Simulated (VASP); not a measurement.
Write the native input for VASP 6.6.1 that does the following.

- Task: single point
- Functional: PBE
- Potentials or basis: VASP PAW PBE potentials, release 64 (Fe, S)
- Cutoff: 600 eV
- k mesh: 5 × 4 × 7
- Occupations: fermi-dirac, width 0.05 eV
- Spin: collinear spin, ferromagnetic start
- Starting moments: [4.0, 4.0, 0.0, 0.0, 0.0, 0.0] μB
- Hubbard terms: Fe d U = 5.3 eV
- Dipole correction: no
- Further INCAR settings: ALGO = Normal; EDIFF = 1e-06; NBANDS = 33

The structure of FeS2 lies in POSCAR:

```
FeS2
1.0
    4.4474000000      0.0000000000      0.0000000000
    0.0000000000      5.4287000000      0.0000000000
    0.0000000000      0.0000000000      3.3852000000
Fe S
2 4
Direct
    0.0000000000      0.0000000000      0.0000000000
    0.5000000000      0.5000000000      0.5000000000
    0.1999000000      0.3780400000      0.0000000000
    0.8001000000      0.6219600000      0.0000000000
    0.6999000000      0.1219600000      0.5000000000
    0.3001000000      0.8780400000      0.5000000000
```

The input as run:

INCAR

```
SYSTEM = FeS2
PREC     = Accurate       ! precision mode
ENCUT    = 600            ! plane-wave cutoff, eV
EDIFF    = 1E-6           ! SCF threshold, eV
ISMEAR   = -1             ! smearing method
SIGMA    = 0.05           ! smearing width, eV
LREAL    = .False.        ! projectors in reciprocal space
LASPH    = .True.         ! aspherical terms in the spheres
NELM     = 200            ! most SCF steps
ALGO     = Normal         ! electronic algorithm
ISIF     = 2              ! what is computed and relaxed
LWAVE    = .False.        ! write WAVECAR
LCHARG   = .False.        ! write CHGCAR
ISPIN    = 2              ! spin polarisation
MAGMOM   = 4 4 0 0 0 0    ! initial moments
LORBIT   = 11             ! projections on sites
LMAXMIX  = 4              ! l up to which the mixer works
LDAU     = .True.         ! DFT+U
LDAUTYPE = 2            
LDAUL    = 2 -1           ! shell
LDAUU    = 5.3 0          ! U, eV
LDAUJ    = 0 0          
LDAUPRINT= 1            
GGA      = PE             ! functional
NBANDS   = 33             ! bands
GGA_COMPAT= .False.
```

KPOINTS

```
regular mesh
0
Gamma
  5 4 7
  0 0 0
```

Potentials or basis: VASP PAW PBE potentials, release 64 (Fe, S).

Launch:

```console
$ cat potpaw_PBE.64/Fe/POTCAR potpaw_PBE.64/S/POTCAR > POTCAR
$ mpirun -np 1 vasp_std > vasp.out
```

It gave:

- Pressure: 34.0 GPa
- Largest force: 1.950 eV/Å
- Net moment: 6.75 μB per cell
- Site moments: Fe +3.33; S +0.01 μB
- Valence electrons inside the program's atomic spheres: Fe 7.48; S 3.75

Caveat: the cell stands under pressure; the run started ferromagnetic, and an antiferromagnetic order may lie lower in energy; forces of over 1 eV/Å act on the atoms, so gaps and moduli don't describe the material at rest.

It took 8.2 min on 1 thread of Oxide Virtual Turin-like Processor, on a shared host, peak memory 0.32 GiB.
